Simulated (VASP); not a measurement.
# SiGe (R-3m) in VASP: notebook

Aim: see how the results for SiGe move with the level of theory and the settings. Levels: PBE, PBEsol, r2SCAN. Tasks: single point.

Program: VASP 6.6.1. These are calculated values, not measurements. Logs are shortened: lines on timing, memory, paths and dates and some standing lists are left out, and cuts for length are marked.

## 1. The cell of the first run

It takes space group R-3m (No. 166, trigonal). The conventional cell has a = 3.924 Å, b = 3.924 Å, c = 19.201 Å, α = 90.00°, β = 90.00°, γ = 120.00°. Si (site symmetry 3m) has 1 Si at 2.35 Å and 3 Ge at 2.40 Å within 3.1 Å. Ge (site symmetry 3m) has 3 Si at 2.40 Å and 1 Ge at 2.46 Å within 3.2 Å.

## 2. Single point, PBE

The input, INCAR:

```
SYSTEM = SiGe
PREC = Accurate
ENCUT = 500
EDIFF = 1E-6
ISMEAR = 0
SIGMA = 0.01
LREAL = .FALSE.
LASPH = .TRUE.
NELM = 120
ALGO = Normal
ISIF = 2
LWAVE = .FALSE.
LCHARG = .FALSE.
GGA = PE
NBANDS = 26
GGA_COMPAT = .FALSE.
```

The input, KPOINTS:

```
regular mesh
0
G
  4 4 4
  0 0 0
```

The input, POSCAR:

```
SiGe
1.0
    1.9620006346      1.1327615945      6.4003360102
   -1.9620006346      1.1327615945      6.4003360102
    0.0000000000     -2.2655231891      6.4003360102
Si Ge
2 2
Direct
    0.4388308774      0.4388308774      0.4388308774
    0.5611691226      0.5611691226      0.5611691226
    0.9359736046      0.9359736046      0.9359736046
    0.0640263954      0.0640263954      0.0640263954
```

Potentials or basis: VASP PAW PBE potentials, release 64 (Si, Ge_d).

Run with:

```bash
$ cat potpaw_PBE.64/Si/POTCAR potpaw_PBE.64/Ge_d/POTCAR > POTCAR
$ mpirun -np 1 vasp_std > vasp.out
```

OUTCAR:

```text
SYSTEM = SiGe
   PREC = Accurate
   ENCUT = 500
   EDIFF = 1E-6
   ISMEAR = 0
   LREAL = .FALSE.
   LASPH = .TRUE.
   NELM = 120
   ISIF = 2
   GGA = PE

 ion  position               nearest neighbor table
   1  0.439  0.439  0.439-   2 2.35   4 2.40   4 2.40   4 2.40
   2  0.561  0.561  0.561-   1 2.35   3 2.40   3 2.40   3 2.40
   3  0.936  0.936  0.936-   2 2.40   2 2.40   2 2.40   4 2.46
   4  0.064  0.064  0.064-   1 2.40   1 2.40   1 2.40   3 2.46

  LATTYP: Found a trigonal (rhomboedric) cell.
 ALAT       =     6.7894695200
 COS(alpha) =     0.8329845697

  Lattice vectors:

 A1 = (   1.9620006346,   1.1327615945,   6.4003360102)
 A2 = (  -1.9620006346,   1.1327615945,   6.4003360102)
 A3 = (   0.0000000000,  -2.2655231891,   6.4003360102)

Analysis of symmetry for initial positions (statically):
=====================================================================
 Subroutine PRICEL returns:
 Original cell was already a primitive cell.

 Routine SETGRP: Setting up the symmetry group for a
 trigonal (rhombohedral) supercell.

 Subroutine GETGRP returns: Found 12 space group operations
 (whereof 12 operations were pure point group operations)
 out of a pool of 12 trial point group operations.

The static configuration has the point symmetry D_3d.

Analysis of symmetry for dynamics (positions and initial velocities):
=====================================================================
 Subroutine PRICEL returns:
 Original cell was already a primitive cell.

 Routine SETGRP: Setting up the symmetry group for a
 trigonal (rhombohedral) supercell.

 Subroutine GETGRP returns: Found 12 space group operations
 (whereof 12 operations were pure point group operations)
 out of a pool of 12 trial point group operations.

The dynamic configuration has the point symmetry D_3d.

 Subroutine INISYM returns: Found 12 space group operations
 (whereof 12 operations are pure point group operations),
 and found     1 'primitive' translations

----------------------------------------------------------------------------------------

                                     Primitive cell

  volume of cell :      85.3477

  direct lattice vectors                    reciprocal lattice vectors
     1.962000635  1.132761595  6.400336010     0.254841916  0.147133049  0.052080599
    -1.962000635  1.132761595  6.400336010    -0.254841916  0.147133049  0.052080599
     0.000000000 -2.265523189  6.400336010     0.000000000 -0.294266097  0.052080599

  length of vectors
     6.789469520  6.789469520  6.789469520     0.298839296  0.298839296  0.298839296

  position of ions in fractional coordinates (direct lattice)
     0.438830877  0.438830877  0.438830877
     0.561169123  0.561169123  0.561169123
     0.935973605  0.935973605  0.935973605
     0.064026395  0.064026395  0.064026395

  ion indices of the primitive-cell ions
   primitive index   ion index
                 1           1
                 2           2
                 3           3
                 4           4

----------------------------------------------------------------------------------------

 KPOINTS: regular mesh

Automatic generation of k-mesh.
 Grid dimensions read from file:
 generate k-points for:    4    4    4

 Generating k-lattice:

  Cartesian coordinates                     Fractional coordinates (reciprocal lattice)
     0.063710479  0.036783262  0.013020150     0.250000000 -0.000000000  0.000000000
    -0.063710479  0.036783262  0.013020150    -0.000000000  0.250000000  0.000000000
     0.000000000 -0.073566524  0.013020150     0.000000000  0.000000000  0.250000000

  Length of vectors
     0.074709824  0.074709824  0.074709824

  Shift w.r.t. Gamma in fractional coordinates (k-lattice)
     0.000000000  0.000000000  0.000000000

 Subroutine IBZKPT returns following result:
 ===========================================

 Found     13 irreducible k-points:

 Following reciprocal coordinates:
            Coordinates               Weight
  0.000000  0.000000  0.000000      1.000000
  0.250000  0.000000  0.000000      6.000000
  0.500000  0.000000  0.000000      3.000000
  0.250000  0.250000  0.000000      6.000000
  0.500000  0.250000  0.000000     12.000000
 -0.250000  0.250000  0.000000      6.000000
  0.500000  0.500000  0.000000      3.000000
  0.250000  0.250000  0.250000      2.000000
  0.500000  0.250000  0.250000      6.000000
 -0.250000  0.250000  0.250000      6.000000
  0.500000  0.500000  0.250000      6.000000
 -0.250000  0.500000  0.250000      6.000000
  0.500000  0.500000  0.500000      1.000000
   k-points           NKPTS =     13   k-points in BZ     NKDIM =     13   number of bands    NBANDS=     26
   number of dos      NEDOS =    301   number of ions     NIONS =      4
   total plane-waves  NPLWV = 125000
   dimension x,y,z NGX =    50 NGY =   50 NGZ =   50
   dimension x,y,z NGXF=   100 NGYF=  100 NGZF=  100
   ions per type =               2   2
   NGX,Y,Z   is equivalent  to a cutoff of  12.24, 12.24, 12.24 a.u.
   NGXF,Y,Z  is equivalent  to a cutoff of  24.49, 24.49, 24.49 a.u.
 SYSTEM =  SiGe
   PREC   = accura    normal or accurate (medium, high low for compatibility)
   ISTART =      0    job   : 0-new  1-cont  2-samecut
   ICHARG =      2    charge: 1-file 2-atom 10-const
   ISPIN  =      1    spin polarized calculation?
   LNONCOLLINEAR =      F non collinear calculations
   LSORBIT =      F    spin-orbit coupling
   LASPH  =      T    aspherical Exc in radial PAW
   ENCUT  =  500.0 eV  36.75 Ry    6.06 a.u.  12.38 12.38 12.38*2*pi/ulx,y,z
   NELM   =    120;   NELMIN=  2; NELMDL= -5     # of ELM steps
   EDIFF  = 0.1E-05   stopping-criterion for ELM
   LREAL  =      F    real-space projection
   EDIFFG = 0.1E-04   stopping-criterion for IOM
   NSW    =      0    number of steps for IOM
   IBRION =     -1    ionic relax: 0-MD 1-quasi-New 2-CG
   NFREE  =      0    steps in history (QN), initial steepest desc. (CG)
   ISIF   =      2    stress and relaxation
   ISYM   =      2    0-nonsym 1-usesym 2-fastsym
   POTIM  = 0.5000    time-step for ionic-motion
   TEBEG  =    0.0;   TEEND  =   0.0 temperature during run
   PSTRESS=    0.0 pullay stress
   NELECT =      36.0000    total number of electrons
   NUPDOWN=      -1.0000    fix difference up-down
   EMIN   =  10.00;   EMAX   =-10.00  energy-range for DOS
   EFERMI =   0.00;   METHOD = LEGACY
   ISMEAR =     0;   SIGMA  =   0.01  broadening in eV -4-tet -1-fermi 0-gaus
   EFERMI_NEDOS =   21; number of points for ismear=-14 and -15
   IALGO  =     38    algorithm
   IMIX   =      4    mixing-type and parameters
     AMIX     =   0.40;   BMIX     =  1.00
     AMIX_MAG =   1.60;   BMIX_MAG =  1.00
  volume/ion in A,a.u.               =      21.34       143.99
  Fermi-wavevector in a.u.,A,eV,Ry     =   1.227755  2.320121 20.509187  1.507383
  Thomas-Fermi vector in A             =   2.362707
   LORBIT       =      0    0 simple, 1 ext, 2 COOP (PROOUT), +10 PAW based schemes
   GGA     = PE    functional components
   LHFCALC =     F    Hartree Fock is set to
   AEXX    =    0.0000 exact exchange contribution
   IVDW    =     0    specifies the selected vdW correction
   LEPSILON=     F    determine dielectric tensor
   LRPA    =     F    only Hartree local field effects (RPA)
 non-spin polarized calculation
 Gauss-broadening in eV      SIGMA  =   0.01
  energy-cutoff  :      500.00
  volume of cell :       85.35
 maximum number of plane-waves:      2178
 NGX is ok and might be reduce to    50
   NGX = 25   NGY = 25   NGZ = 25

 number of electron      36.0000002 magnetization

 Free energy of the ion-electron system (eV)
  ---------------------------------------------------
  ext. energy  EPLUGINS =         0.00000000
  ---------------------------------------------------
  free energy    TOTEN  =       -19.58138485 eV

  energy without entropy =      -19.58138485  energy(sigma->0) =      -19.58138485

 E-fermi :   5.4483     XC(G=0):  -9.6715

 val. band max:        5.3809728474   @ k =   0.0000   0.0000   0.0000
 cond. band min:       5.7966339979   @ k =   0.5000   0.5000   0.0000
 fundamental gap:      0.4156611505
 Fermi energy:         5.4482599660

 k-point     1 :       0.0000    0.0000    0.0000
  band No.  band energies     occupation
      1     -19.1117      2.00000
      2     -19.0197      2.00000
      3     -19.0197      2.00000
      4     -18.9767      2.00000
      5     -18.9767      2.00000
      6     -18.9608      2.00000
[... 18 lines left out ...]
     25       8.9253      0.00000
     26      12.5554      0.00000

 k-point     2 :       0.2500    0.0000    0.0000
  band No.  band energies     occupation
      1     -19.1095      2.00000
      2     -19.0223      2.00000
      3     -19.0199      2.00000
      4     -18.9777      2.00000
      5     -18.9723      2.00000
      6     -18.9614      2.00000
[... 18 lines left out ...]
     25      10.9639      0.00000
     26      12.2074      0.00000

 k-point     3 :       0.5000    0.0000    0.0000
  band No.  band energies     occupation
      1     -19.1072      2.00000
      2     -19.0250      2.00000
      3     -19.0202      2.00000
      4     -18.9786      2.00000
      5     -18.9680      2.00000
      6     -18.9622      2.00000
[... 18 lines left out ...]
     25      11.0148      0.00000
     26      12.0062      0.00000

 k-point     4 :       0.2500    0.2500    0.0000
  band No.  band energies     occupation
      1     -19.1094      2.00000
      2     -19.0220      2.00000
      3     -19.0203      2.00000
      4     -18.9779      2.00000
      5     -18.9723      2.00000
      6     -18.9614      2.00000
[... 18 lines left out ...]
     25      11.4267      0.00000
     26      11.5605      0.00000
[... 177 lines left out ...]
      1     -19.1092      2.00000
      2     -19.0220      2.00000
      3     -19.0203      2.00000
      4     -18.9780      2.00000
      5     -18.9724      2.00000
      6     -18.9613      2.00000
[... 18 lines left out ...]
     25      11.4547      0.00000
     26      11.6994      0.00000

 k-point    12 :      -0.2500    0.5000    0.2500
  band No.  band energies     occupation
      1     -19.1070      2.00000
      2     -19.0233      2.00000
      3     -19.0218      2.00000
      4     -18.9764      2.00000
      5     -18.9709      2.00000
      6     -18.9592      2.00000
[... 18 lines left out ...]
     25      11.3440      0.00000
     26      11.6039      0.00000

 k-point    13 :       0.5000    0.5000    0.5000
  band No.  band energies     occupation
      1     -19.1114      2.00000
      2     -19.0199      2.00000
      3     -19.0199      2.00000
      4     -18.9769      2.00000
      5     -18.9769      2.00000
      6     -18.9608      2.00000
[... 18 lines left out ...]
     25      11.0647      0.00000
     26      12.0274      0.00000

------------------------ aborting loop because EDIFF is reached ----------------------------------------

  FORCE on cell =-STRESS in cart. coord.  units (eV):
  Direction    XX          YY          ZZ          XY          YZ          ZX
  --------------------------------------------------------------------------------------
  -------------------------------------------------------------------------------------
  Total        1.4988297      1.4988297      0.6708069      0.0000000     -0.0000000      0.0000000
  in kB       28.1365723     28.1365723     12.5926288      0.0000000     -0.0000000      0.0000000
  external PRESSURE =      22.9552578 kB  Pullay stress =       0.0000000 kB

 VOLUME and BASIS-vectors are now :
 -----------------------------------------------------------------------------
  energy-cutoff  :      500.00
  volume of cell :       85.35
      direct lattice vectors                 reciprocal lattice vectors
     1.962000635  1.132761595  6.400336010     0.254841916  0.147133049  0.052080599
    -1.962000635  1.132761595  6.400336010    -0.254841916  0.147133049  0.052080599
     0.000000000 -2.265523189  6.400336010     0.000000000 -0.294266097  0.052080599

 POSITION                                       TOTAL-FORCE (eV/Angst)
 -----------------------------------------------------------------------------------
      0.00000     -0.00000      8.42600         0.000000     -0.000000      0.064332
      0.00000     -0.00000     10.77501         0.000000      0.000000     -0.064332
      0.00000     -0.00000     17.97164         0.000000      0.000000     -0.081579
      0.00000     -0.00000      1.22937         0.000000     -0.000000      0.081579
 -----------------------------------------------------------------------------------
    total drift:                               -0.000000     -0.000000      0.000000

  FREE ENERGIE OF THE ION-ELECTRON SYSTEM (eV)
  ---------------------------------------------------
  free  energy   TOTEN  =       -19.5813848541 eV

  energy  without entropy=      -19.5813848541  energy(sigma->0) =      -19.58138485
```

Run time: 31 s. Hardware: 1 thread of Intel Xeon 6975P-C (Granite Rapids), shared host; peak memory 0.33 GiB.

What came out:

| Quantity | Value |
| --- | --- |
| Free energy | -19.5814 eV |
| Pressure | 2.3 GPa |
| Largest force | 0.082 eV/Å |
| Band gap on the k mesh | 0.42 eV, indirect (least direct gap 0.92 eV) |

Forces on the atoms (eV/Å):
```
Si   0.000  0.000  0.064
Si   0.000  0.000 -0.064
Ge   0.000  0.000 -0.082
Ge   0.000  0.000  0.082
```

Stress tensor (GPa, compression positive):
```
2.81 0.00 0.00
0.00 2.81 0.00
0.00 0.00 1.26
```

Caveat: the k points lie up to 0.47 Å⁻¹ apart. A k mesh can miss the band edges.

## 3. Single point, PBEsol

The input, INCAR:

```
SYSTEM = SiGe
PREC = Accurate ; ENCUT = 500
EDIFF = 1E-6 ; ISMEAR = 0
SIGMA = 0.01 ; LREAL = .FALSE.
LASPH = .TRUE. ; NELM = 120
ALGO = Normal ; ISIF = 2
LWAVE = .FALSE. ; LCHARG = .FALSE.
GGA = PS ; NBANDS = 26
GGA_COMPAT = .FALSE.
```

KPOINTS is that of step 2.

POSCAR is that of step 2.

Potentials or basis: VASP PAW PBE potentials, release 64 (Si, Ge_d).

Run with:

```bash
$ cat potpaw_PBE.64/Si/POTCAR potpaw_PBE.64/Ge_d/POTCAR > POTCAR
$ mpirun -np 1 vasp_std > vasp.out
```

It took 31 s on 1 thread of Intel Xeon 6975P-C (Granite Rapids), shared host; peak memory 0.33 GiB.

Results (log left out):

```
Free energy            : -21.1012 eV
Pressure               : -0.1 GPa
Largest force          : 0.042 eV/Å
Band gap on the k mesh : 0.32 eV, indirect (least direct gap 0.86 eV)
```

Forces in eV/Å, atoms in the order of the input:
```
Si   0.000  0.000 -0.002
Si   0.000  0.000  0.002
Ge   0.000  0.000 -0.042
Ge   0.000  0.000  0.042
```

Stress tensor (GPa, compression positive):
```
 0.38  0.00  0.00
 0.00  0.38  0.00
 0.00  0.00 -1.21
```

Levels at points of the mesh, in eV from the valence-band top:
```csv
k point,band 15,band 16,band 17,band 18,band 19,band 20,band 21,band 22
"(0.00, 0.00, 0.00)",-1.31,-0.05,0.00,0.00,0.86,1.62,2.50,2.50
"(0.50, 0.00, 0.00)",-3.69,-3.63,-2.36,-2.29,1.38,1.44,4.36,4.45
"(0.50, 0.50, 0.00)",-2.99,-2.98,-1.31,-1.29,0.32,0.66,1.19,3.48
"(0.50, 0.50, 0.50)",-0.83,-0.83,-0.83,-0.83,1.27,1.33,3.44,3.44
```

Caveat: the k points lie up to 0.47 Å⁻¹ apart; the PAW data sets were made with another functional, which shifts forces and pressure a little.

## 4. Single point, r2SCAN

POSCAR is that of step 3.

The input, INCAR.step1:

```
SYSTEM = SiGe
PREC = Accurate ; ENCUT = 550
ISMEAR = 0 ; SIGMA = 0.01
LREAL = .FALSE. ; LASPH = .TRUE.
NELM = 120 ; NBANDS = 26
GGA = PE ; ALGO = Normal
EDIFF = 1E-5 ; LWAVE = .TRUE.
LCHARG = .FALSE. ; GGA_COMPAT = .FALSE.
```

The input, INCAR.step2:

```
SYSTEM = SiGe
PREC = Accurate ; ENCUT = 550
EDIFF = 1E-6 ; ISMEAR = 0
SIGMA = 0.01 ; LREAL = .FALSE.
LASPH = .TRUE. ; NELM = 120
ALGO = Normal ; ISIF = 2
LWAVE = .FALSE. ; LCHARG = .TRUE.
METAGGA = R2SCAN ; LMIXTAU = .TRUE.
LELF = .TRUE. ; LVHAR = .TRUE.
NBANDS = 26 ; ISTART = 1
GGA_COMPAT = .FALSE.
```

KPOINTS is that of step 3.

Run with:

```bash
$ cat potpaw_PBE.64/Si/POTCAR potpaw_PBE.64/Ge_d/POTCAR > POTCAR
$ cp INCAR.step1 INCAR
$ mpirun -np 1 vasp_std > vasp.out
$ cp INCAR.step2 INCAR
$ mpirun -np 1 vasp_std > vasp.out
```

Run time: 3 min. Hardware: 1 thread of Intel Xeon 6975P-C (Granite Rapids), shared host; peak memory 0.42 GiB.

It converged, with:

```
Free energy            : -45.0499 eV
Pressure               : 0.2 GPa
Largest force          : 0.035 eV/Å
Band gap on the k mesh : 0.64 eV, indirect (least direct gap 1.23 eV)
```

Forces in eV/Å, atoms in the order of the input:
```
Si   0.000  0.000  0.012
Si   0.000  0.000 -0.012
Ge   0.000  0.000 -0.035
Ge   0.000  0.000  0.035
```

Stress tensor (GPa, compression positive):
```
 0.64  0.00  0.00
 0.00  0.64  0.00
 0.00  0.00 -0.80
```

Levels at points of the mesh, in eV from the valence-band top:
```csv
k point,band 14,band 15,band 16,band 17,band 18,band 19,band 20,band 21,band 22,band 23
"(0.00, 0.00, 0.00)",-1.38,-1.38,-0.02,0.00,0.00,1.23,2.15,2.72,2.72,2.72
"(0.50, 0.00, 0.00)",-6.77,-3.80,-3.71,-2.47,-2.39,1.72,1.78,4.80,4.88,5.82
"(0.50, 0.50, 0.00)",-7.43,-3.12,-3.11,-1.38,-1.35,0.64,1.00,1.57,3.78,3.81
"(0.50, 0.50, 0.50)",-4.07,-0.87,-0.87,-0.87,-0.87,1.66,1.71,3.71,3.71,3.89
```

Caveat: the k points lie up to 0.47 Å⁻¹ apart; the PAW data sets were made with another functional, which shifts forces and pressure a little.

## 5. The runs side by side

```tsv
level	cutoff (eV)	gap on the mesh (eV)	pressure (GPa)	largest force (eV/Å)
PBE	500	0.42	2.3	0.08
PBEsol	500	0.32	-0.1	0.04
r2SCAN	550	0.64	0.2	0.04
```

Alike in all rows: task single point; potentials or basis VASP PAW PBE potentials, release 64 (Si, Ge_d); no spin polarisation; cell as given; k mesh 4 × 4 × 4; smearing gaussian 0.01 eV.

Caveats: all runs use coarse meshes; the PAW data sets were made with another functional, which shifts forces and pressure a little (some runs).

Total energies depend on the potentials used, so only differences within one code and one set of settings carry meaning.
